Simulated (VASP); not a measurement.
## CmC2: relaxation of shape and atoms at fixed volume with PBE+U

Crystal: CmC2.

```
CELL_PARAMETERS angstrom
-1.98654 1.98654 3.25812
1.98654 -1.98654 3.25812
1.98654 1.98654 -3.25812
ATOMIC_POSITIONS crystal
Cm 0.00000 0.00000 0.00000
C 0.40600 0.40600 0.00000
C 0.59400 0.59400 0.00000
```

* Program: VASP 6.6.1
* Task: relaxation of shape and atoms at fixed volume
* Functional: PBE
* Potentials or basis: VASP PAW PBE potentials, release 64 (Cm, C)
* Cutoff: 600 eV
* k mesh: 6 × 6 × 6
* Occupations: gaussian, width 0.05 eV
* Spin: collinear spin
* Starting moments: [7.38, 0.0, 0.0] μB
* Hubbard terms: Cm f U = 4.0 eV
* Dipole correction: no
* Further INCAR settings: ALGO = Normal; EDIFF = 1e-07; IBRION = 2; EDIFFG = -0.04; NSW = 60; ISIF = 4

The pressure after relaxing is -9.1 GPa, the net moment is 7.09 μB per cell and the site moments are Cm +6.88; C -0.03 μB. The valence electrons inside the program's atomic spheres are Cm 16.00; C 2.46.

Final structure:
```yaml
crystal:
  lattice:
    - [-1.99201, 1.99201, 3.24024]
    - [1.99201, -1.99201, 3.24024]
    - [1.99201, 1.99201, -3.24024]
  atoms:
    - { symbol: Cm, position: [0.00000, 0.00000, 0.00000] }
    - { symbol: C, position: [0.39913, 0.39913, 0.00000] }
    - { symbol: C, position: [0.60087, 0.60087, 0.00000] }
```

Levels at points of the mesh, in eV from the Fermi level:
Spin up:
```csv
k point,band 14,band 15,band 16,band 17,band 18,band 19,band 20,band 21
"(0.00, 0.00, 0.00)",-3.84,-2.88,-2.88,-0.69,-0.69,0.01,0.91,2.39
"(0.50, 0.00, 0.00)",-5.31,-4.84,-2.79,2.02,2.57,2.82,2.95,3.10
"(0.50, 0.50, 0.00)",-4.39,-4.29,-3.43,-2.66,2.54,3.30,4.03,4.66
"(0.50, 0.50, 0.50)",-3.45,-3.45,-3.27,-1.25,1.39,3.16,3.75,3.75
```
Spin down:
```tsv
k point	band 7	band 8	band 9	band 10	band 11	band 12	band 13	band 14
(0.00, 0.00, 0.00)	-5.38	-3.60	-3.60	-0.17	-0.17	1.17	1.89	1.94
(0.50, 0.00, 0.00)	-5.31	-4.70	-2.95	0.81	1.37	2.04	2.42	2.49
(0.50, 0.50, 0.00)	-4.49	-4.11	-3.74	-2.18	2.19	2.23	2.26	2.39
(0.50, 0.50, 0.50)	-3.95	-3.95	-3.13	-0.30	2.23	2.33	2.40	2.40
```

Eigenvalues of the final occupation matrices:
```tsv
site	spin	trace	eigenvalues
site 1 f	1	6.94	0.99 0.99 0.99 0.99 0.99 0.99 0.99
site 1 f	2	0.07	0.00 0.00 0.01 0.01 0.01 0.01 0.03
```

Wall time 12 min on 1 thread of Intel(R) Xeon(R) Platinum 8259CL CPU @ 2.50GHz (Skylake/Cascade Lake) (shared host), peak memory 0.31 GiB.

Caveat: the magnetic or orbital state may not be the lowest; spin-orbit coupling is left out, which moves the levels of the heavy elements; the U is typed as a test and isn't derived for this compound.
